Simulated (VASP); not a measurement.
# InGaSe (P3m1) in VASP: notebook

InGaSe is run at these levels: PBE; tasks: relaxation of shape and atoms at fixed volume.

Everything below comes from runs of VASP 6.6.1. Logs are shortened: lines on timing, memory, paths and dates and some standing lists are left out, and cuts for length are marked.

## (1) The cell of the first run

It takes space group P3m1 (No. 156, trigonal). Conventional cell: a = 3.962 Å, b = 3.962 Å, c = 5.277 Å, α = 90.00°, β = 90.00°, γ = 120.00°. Within 4.1 Å of In (site symmetry 3m) lie 6 Se at 2.96 to 4.10 Å and 6 Ga at 3.00 to 4.05 Å and 6 In at 3.96 Å. Ga (site symmetry 3m) has 3 Se at 2.72 Å and 3 In at 3.00 Å within 3.6 Å. Within 3.6 Å of Se (site symmetry 3m) lie 3 Ga at 2.72 Å and 3 In at 2.96 Å.

## (2) Relaxation of shape and atoms at fixed volume, PBE (23.92 Å³/atom)

The input, INCAR:

```
SYSTEM = InGaSe
PREC = Accurate
ENCUT = 500
EDIFF = 1E-7
ISMEAR = 0
SIGMA = 0.1
LREAL = .FALSE.
LASPH = .TRUE.
NELM = 120
ALGO = Normal
ISIF = 4
LWAVE = .FALSE.
LCHARG = .FALSE.
GGA = PE
IBRION = 2
NSW = 50
EDIFFG = -0.01
GGA_COMPAT = .FALSE.
NELMIN = 4
```

The input, KPOINTS:

```
Automatic mesh
0
G
  12 12 8
  0 0 0
```

The input, POSCAR:

```
InGaSe
1.0
    3.9624732146      0.0000000000      0.0000000000
   -1.9812366073      3.4316024657      0.0000000000
    0.0000000000      0.0000000000      5.2767902558
In Ga Se
1 1 1
Direct
    0.3333333333      0.6666666667      0.3371431091
    0.0000000000      0.0000000000      0.9700895144
    0.6666666667      0.3333333333      0.6927673764
```

Potentials or basis: VASP PAW PBE potentials, release 64 (In_d, Ga_d, Se).

Launch:

```
> cat potpaw_PBE.64/In_d/POTCAR potpaw_PBE.64/Ga_d/POTCAR potpaw_PBE.64/Se/POTCAR > POTCAR
> mpirun -np 1 vasp_std > vasp.out
```

OUTCAR:

```text
SYSTEM = InGaSe
   PREC = Accurate
   ENCUT = 500
   EDIFF = 1E-7
   ISMEAR = 0
   LREAL = .FALSE.
   LASPH = .TRUE.
   NELM = 120
   ISIF = 4
   GGA = PE
   IBRION = 2
   NSW = 50
   EDIFFG = -0.01
   NELMIN = 4

 ion  position               nearest neighbor table
   1  0.333  0.667  0.337-   3 2.96   3 2.96   3 2.96   2 3.00   2 3.00   2 3.00
   2  0.000  0.000  0.970-   3 2.72   3 2.72   3 2.72   1 3.00   1 3.00   1 3.00
   3  0.667  0.333  0.693-   2 2.72   2 2.72   2 2.72   1 2.96   1 2.96   1 2.96

  LATTYP: Found a hexagonal cell.
 ALAT       =     3.9624732146
 C/A-ratio  =     1.3316910853

  Lattice vectors:

 A1 = (   3.9624732146,   0.0000000000,   0.0000000000)
 A2 = (  -1.9812366073,   3.4316024657,   0.0000000000)
 A3 = (   0.0000000000,   0.0000000000,   5.2767902558)

Analysis of symmetry for initial positions (statically):
=====================================================================
 Subroutine PRICEL returns:
 Original cell was already a primitive cell.

 Routine SETGRP: Setting up the symmetry group for a
 hexagonal supercell.

 Subroutine GETGRP returns: Found  6 space group operations
 (whereof  6 operations were pure point group operations)
 out of a pool of 24 trial point group operations.

The static configuration has the point symmetry C_3v.

Analysis of symmetry for dynamics (positions and initial velocities):
=====================================================================
 Subroutine PRICEL returns:
 Original cell was already a primitive cell.

 Routine SETGRP: Setting up the symmetry group for a
 hexagonal supercell.

 Subroutine GETGRP returns: Found  6 space group operations
 (whereof  6 operations were pure point group operations)
 out of a pool of 24 trial point group operations.

The dynamic configuration has the point symmetry C_3v.

 Subroutine INISYM returns: Found  6 space group operations
 (whereof  6 operations are pure point group operations),
 and found     1 'primitive' translations

----------------------------------------------------------------------------------------

                                     Primitive cell

  volume of cell :      71.7519

  direct lattice vectors                    reciprocal lattice vectors
     3.962473215  0.000000000  0.000000000     0.252367637  0.145704523  0.000000000
    -1.981236607  3.431602466  0.000000000     0.000000000  0.291409046  0.000000000
     0.000000000  0.000000000  5.276790256     0.000000000  0.000000000  0.189509143

  length of vectors
     3.962473215  3.962473215  5.276790256     0.291409046  0.291409046  0.189509143

  position of ions in fractional coordinates (direct lattice)
     0.333333333  0.666666667  0.337143109
     0.000000000  0.000000000  0.970089514
     0.666666667  0.333333333  0.692767376

  ion indices of the primitive-cell ions
   primitive index   ion index
                 1           1
                 2           2
                 3           3

----------------------------------------------------------------------------------------

 KPOINTS: Automatic mesh

Automatic generation of k-mesh.
 Grid dimensions read from file:
 generate k-points for:   12   12    8

 Generating k-lattice:

  Cartesian coordinates                     Fractional coordinates (reciprocal lattice)
     0.021030636  0.012142044  0.000000000     0.083333333  0.000000000  0.000000000
     0.000000000  0.024284087  0.000000000     0.000000000  0.083333333  0.000000000
     0.000000000  0.000000000  0.023688643     0.000000000  0.000000000  0.125000000

  Length of vectors
     0.024284087  0.024284087  0.023688643

  Shift w.r.t. Gamma in fractional coordinates (k-lattice)
     0.000000000  0.000000000  0.000000000

 Subroutine IBZKPT returns following result:
 ===========================================

 Found    131 irreducible k-points:

 Following reciprocal coordinates:
            Coordinates               Weight
  0.000000  0.000000  0.000000      1.000000
  0.083333 -0.000000  0.000000      6.000000
  0.166667 -0.000000  0.000000      6.000000
  0.250000 -0.000000  0.000000      6.000000
  0.333333 -0.000000  0.000000      6.000000
  0.416667 -0.000000  0.000000      6.000000
[... 16 lines left out ...]
  0.166667 -0.000000  0.125000      6.000000
  0.000000  0.166667  0.125000      6.000000
 [... further k-points ...]
   k-points           NKPTS =    131   k-points in BZ     NKDIM =    131   number of bands    NBANDS=     20
   number of dos      NEDOS =    301   number of ions     NIONS =      3
   total plane-waves  NPLWV =  36000
   dimension x,y,z NGX =    30 NGY =   30 NGZ =   40
   dimension x,y,z NGXF=    60 NGYF=   60 NGZF=   80
   ions per type =               1   1   1
   NGX,Y,Z   is equivalent  to a cutoff of  12.59, 12.59, 12.60 a.u.
   NGXF,Y,Z  is equivalent  to a cutoff of  25.17, 25.17, 25.20 a.u.
 SYSTEM =  InGaSe
   PREC   = accura    normal or accurate (medium, high low for compatibility)
   ISTART =      0    job   : 0-new  1-cont  2-samecut
   ICHARG =      2    charge: 1-file 2-atom 10-const
   ISPIN  =      1    spin polarized calculation?
   LNONCOLLINEAR =      F non collinear calculations
   LSORBIT =      F    spin-orbit coupling
   LASPH  =      T    aspherical Exc in radial PAW
   ENCUT  =  500.0 eV  36.75 Ry    6.06 a.u.   7.22  7.22  9.62*2*pi/ulx,y,z
   NELM   =    120;   NELMIN=  4; NELMDL= -5     # of ELM steps
   EDIFF  = 0.1E-06   stopping-criterion for ELM
   LREAL  =      F    real-space projection
   EDIFFG = -.1E-01   stopping-criterion for IOM
   NSW    =     50    number of steps for IOM
   IBRION =      2    ionic relax: 0-MD 1-quasi-New 2-CG
   NFREE  =      1    steps in history (QN), initial steepest desc. (CG)
   ISIF   =      4    stress and relaxation
   ISYM   =      2    0-nonsym 1-usesym 2-fastsym
   POTIM  = 0.5000    time-step for ionic-motion
   TEBEG  =    0.0;   TEEND  =   0.0 temperature during run
   PSTRESS=    0.0 pullay stress
   NELECT =      32.0000    total number of electrons
   NUPDOWN=      -1.0000    fix difference up-down
   EMIN   =  10.00;   EMAX   =-10.00  energy-range for DOS
   EFERMI =   0.00;   METHOD = LEGACY
   ISMEAR =     0;   SIGMA  =   0.10  broadening in eV -4-tet -1-fermi 0-gaus
   EFERMI_NEDOS =   21; number of points for ismear=-14 and -15
   IALGO  =     38    algorithm
   IMIX   =      4    mixing-type and parameters
     AMIX     =   0.40;   BMIX     =  1.00
     AMIX_MAG =   1.60;   BMIX_MAG =  1.00
  volume/ion in A,a.u.               =      23.92       161.40
  Fermi-wavevector in a.u.,A,eV,Ry     =   1.250779  2.363629 21.285595  1.564447
  Thomas-Fermi vector in A             =   2.384757
   LORBIT       =      0    0 simple, 1 ext, 2 COOP (PROOUT), +10 PAW based schemes
   GGA     = PE    functional components
   LHFCALC =     F    Hartree Fock is set to
   AEXX    =    0.0000 exact exchange contribution
   IVDW    =     0    specifies the selected vdW correction
   LEPSILON=     F    determine dielectric tensor
   LRPA    =     F    only Hartree local field effects (RPA)
 conjugate gradient relaxation of ions
 non-spin polarized calculation
 Gauss-broadening in eV      SIGMA  =   0.10
  energy-cutoff  :      500.00
  volume of cell :       71.75
 maximum number of plane-waves:      1838
 NGX is ok and might be reduce to    30
   NGX = 15   NGY = 15   NGZ = 19

--------------------------------------- Ionic step        1  -------------------------------------------

 number of electron      32.0000008 magnetization

 Free energy of the ion-electron system (eV)
  ---------------------------------------------------
  ext. energy  EPLUGINS =         0.00000000
  ---------------------------------------------------
  free energy    TOTEN  =        -9.77374463 eV

  energy without entropy =       -9.77060073  energy(sigma->0) =       -9.77217268

------------------------ aborting loop because EDIFF is reached ----------------------------------------

  FORCE on cell =-STRESS in cart. coord.  units (eV):
  Direction    XX          YY          ZZ          XY          YZ          ZX
  --------------------------------------------------------------------------------------
  -------------------------------------------------------------------------------------
  Total        0.9365735      0.9365735      1.0961889      0.0000000     -0.0000000      0.0000000
  in kB       20.9131420     20.9131420     24.4772631      0.0000000     -0.0000000      0.0000000
  external PRESSURE =      22.1011823 kB  Pullay stress =       0.0000000 kB

 VOLUME and BASIS-vectors are now :
 -----------------------------------------------------------------------------
  energy-cutoff  :      500.00
  volume of cell :       71.75
      direct lattice vectors                 reciprocal lattice vectors
     3.962473215  0.000000000  0.000000000     0.252367637  0.145704523  0.000000000
    -1.981236607  3.431602466  0.000000000     0.000000000  0.291409046  0.000000000
     0.000000000  0.000000000  5.276790256     0.000000000  0.000000000  0.189509143
[... 75 lines left out ...]
 POSITION                                       TOTAL-FORCE (eV/Angst)
 -----------------------------------------------------------------------------------
     -0.00000      2.28350      1.77632        -0.000000      0.000000     -0.019768
      0.00000     -0.00000      5.14867         0.000000     -0.000000      0.014840
      1.97757      1.14175      3.66773         0.000000     -0.000000      0.004929
 -----------------------------------------------------------------------------------
    total drift:                                0.000000      0.000000      0.000082

  FREE ENERGIE OF THE ION-ELECTRON SYSTEM (eV)
  ---------------------------------------------------
  free  energy   TOTEN  =        -9.7752824873 eV

  energy  without entropy=       -9.7717957324  energy(sigma->0) =       -9.77353911

--------------------------------------- Ionic step        4  -------------------------------------------

 number of electron      32.0000000 magnetization

 Free energy of the ion-electron system (eV)
  ---------------------------------------------------
  ext. energy  EPLUGINS =         0.00000000
  ---------------------------------------------------
  free energy    TOTEN  =        -9.77535078 eV

  energy without entropy =       -9.77178229  energy(sigma->0) =       -9.77356654

 E-fermi :   5.6624     XC(G=0):  -9.9687

 val. band max:        5.6303381511   @ k =   0.1667   0.0833   0.0000
 cond. band min:       5.6719100968   @ k =  -0.1667   0.4167   0.2500
 fundamental gap:      0.0415719457
 Fermi energy:         5.6624413446

 k-point     1 :       0.0000    0.0000    0.0000
  band No.  band energies     occupation
      1      -9.4724      2.00000
      2      -9.4724      2.00000
      3      -9.4204      2.00000
      4      -9.4111      2.00000
      5      -9.4111      2.00000
      6      -9.0427      2.00000
[... 12 lines left out ...]
     19       8.3379      0.00000
     20      12.0523      0.00000
[... 507 lines left out ...]
 k-point    24 :       0.0000    0.1667    0.1250
  band No.  band energies     occupation
      1      -9.5012      2.00000
      2      -9.4684      2.00000
      3      -9.4163      2.00000
      4      -9.4105      2.00000
      5      -9.4061      2.00000
      6      -9.0615      2.00000
[... 12 lines left out ...]
     19       8.4959      0.00000
     20      10.9185      0.00000

 [... further k-points ...]

------------------------ aborting loop because EDIFF is reached ----------------------------------------

  FORCE on cell =-STRESS in cart. coord.  units (eV):
  Direction    XX          YY          ZZ          XY          YZ          ZX
  --------------------------------------------------------------------------------------
  -------------------------------------------------------------------------------------
  Total        0.8859643      0.8859643      0.9093482      0.0000000     -0.0000000      0.0000000
  in kB       19.7830679     19.7830679     20.3052186      0.0000000     -0.0000000      0.0000000
  external PRESSURE =      19.9571181 kB  Pullay stress =       0.0000000 kB

 VOLUME and BASIS-vectors are now :
 -----------------------------------------------------------------------------
  energy-cutoff  :      500.00
  volume of cell :       71.75
      direct lattice vectors                 reciprocal lattice vectors
     3.953222553  0.000000000  0.000000000     0.252958185  0.146045476  0.000000000
    -1.976611277  3.423591158  0.000000000    -0.000000000  0.292090952  0.000000000
     0.000000000 -0.000000000  5.301514851     0.000000000  0.000000000  0.188625332

 POSITION                                       TOTAL-FORCE (eV/Angst)
 -----------------------------------------------------------------------------------
     -0.00000      2.28239      1.77560         0.000000      0.000000     -0.001777
      0.00000     -0.00000      5.15649        -0.000000      0.000000     -0.007858
      1.97661      1.14120      3.67093         0.000000     -0.000000      0.009635
 -----------------------------------------------------------------------------------
    total drift:                                0.000000      0.000000      0.000137

  FREE ENERGIE OF THE ION-ELECTRON SYSTEM (eV)
  ---------------------------------------------------
  free  energy   TOTEN  =        -9.7753507837 eV

  energy  without entropy=       -9.7717822935  energy(sigma->0) =       -9.77356654

 reached required accuracy - stopping structural energy minimisation
```

Run time: 9.1 min. Hardware: 1 thread of Oxide Virtual Turin-like, shared host; peak memory 0.32 GiB.

Results:

| Item | Value |
| --- | --- |
| Free energy | -9.7754 eV |
| Energy gained by relaxing | 0.5 meV/atom |
| Ionic steps | 4 |
| Pressure after relaxing | 2.0 GPa |
| Largest force after relaxing | 0.010 eV/Å |
| Band gap on the k mesh | zero (bands 16 and 17 overlap by 2.08 eV) |

Forces in eV/Å, atoms in the order of the input:
```
In   0.000  0.000 -0.002
Ga   0.000  0.000 -0.008
Se   0.000  0.000  0.010
```

The path:
```tsv
step	energy change (eV)	largest force (eV/Å)	pressure (GPa)	volume (Å³)
1	0.0000	0.1024	2.21	71.75
2	-0.0010	0.0618	2.13	71.75
3	-0.0015	0.0198	2.03	71.75
4	-0.0016	0.0096	2.00	71.75
```

Final structure:
```xyz
3
Lattice="3.9532 0.0000 0.0000 -1.9766 3.4236 0.0000 0.0000 0.0000 5.3015" Properties=species:S:1:pos:R:3 pbc="T T T"
In    0.0000    2.2824    1.7756
Ga    0.0000    0.0000    5.1565
Se    1.9766    1.1412    3.6709
```

Caveat: spin-orbit coupling is left out, which moves the levels of the heavy elements.

(Part 1 of 2 ends here.)

The gap in the log of VASP goes by the Fermi energy; the results here count the filled bands.